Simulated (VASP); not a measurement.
AlAs, 4 atoms in the cell. The cell holds a slab with vacuum, 4 atoms: a = 4.038 Å, b = 4.038 Å, c = 18.417 Å, α = 90.00°, β = 90.00°, γ = 120.00°.  This cell differs from its parent crystal: layers slid over each other.

```yaml
Program: VASP 6.6.1
Task: single point
Functional: PBE
Dispersion: D3(BJ)
Potentials_or_basis: VASP PAW PBE potentials, release 64 (Al, As)
Cutoff: 400 eV
k_mesh: 9 × 9 × 1
Occupations: gaussian, width 0.05 eV
Spin: no spin polarisation
Dipole_correction: yes
Further_INCAR_settings: ALGO = Normal; EDIFF = 1e-06; NBANDS = 16; NELMDL = -8
```

Potentials or basis: VASP PAW PBE potentials, release 64 (Al, As).

Command:

```console
$ cat potpaw_PBE.64/Al/POTCAR potpaw_PBE.64/As/POTCAR > POTCAR
$ mpirun -np 1 vasp_std > vasp.out
```

Hardware: 1 thread of Intel Xeon 8481C, with other jobs on the host.

Problem. How long does it take, and how much memory?

Solution. Wall time 2.7 min on 1 thread of Intel Xeon 8481C, on a shared host, peak memory 0.32 GiB. Counts: scf iterations 25, k points 25.
